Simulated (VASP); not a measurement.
Pb, 2 atoms in the cell. The structure is monoclinic, space group C2/m (No. 12). The conventional cell has a = 6.077 Å, b = 3.501 Å, c = 6.452 Å, α = 90.00°, β = 109.14°, γ = 90.00°. Pb (site symmetry m) has 10 Pb at 3.32 to 3.51 Å within 4.4 Å. 

```yaml
Program: VASP 6.6.1
Task: single point
Functional: PBE
Dispersion: D3(BJ)
Potentials_or_basis: VASP PAW PBE potentials, release 64 (Pb_d)
Cutoff: 520 eV
k_mesh: 14 × 14 × 8
Occupations: gaussian, width 0.1 eV
Spin: no spin polarisation
Dipole_correction: no
Further_INCAR_settings: ALGO = Fast; EDIFF = 1e-06; NBANDS = 21
```

Potentials or basis: VASP PAW PBE potentials, release 64 (Pb_d).

Launch:

```console
$ cat potpaw_PBE.64/Pb_d/POTCAR > POTCAR
$ mpirun -np 1 vasp_std > vasp.out
```

Hardware: 1 thread of Intel(R) Xeon(R) Platinum 8488C (Sapphire Rapids), on a shared host.

Question: Estimate the wall time of this run.

Answer: Wall time 7.7 min on 1 thread of Intel(R) Xeon(R) Platinum 8488C (Sapphire Rapids), with other jobs on the host, peak memory 0.55 GiB. Counts: scf iterations 13, k points 429.
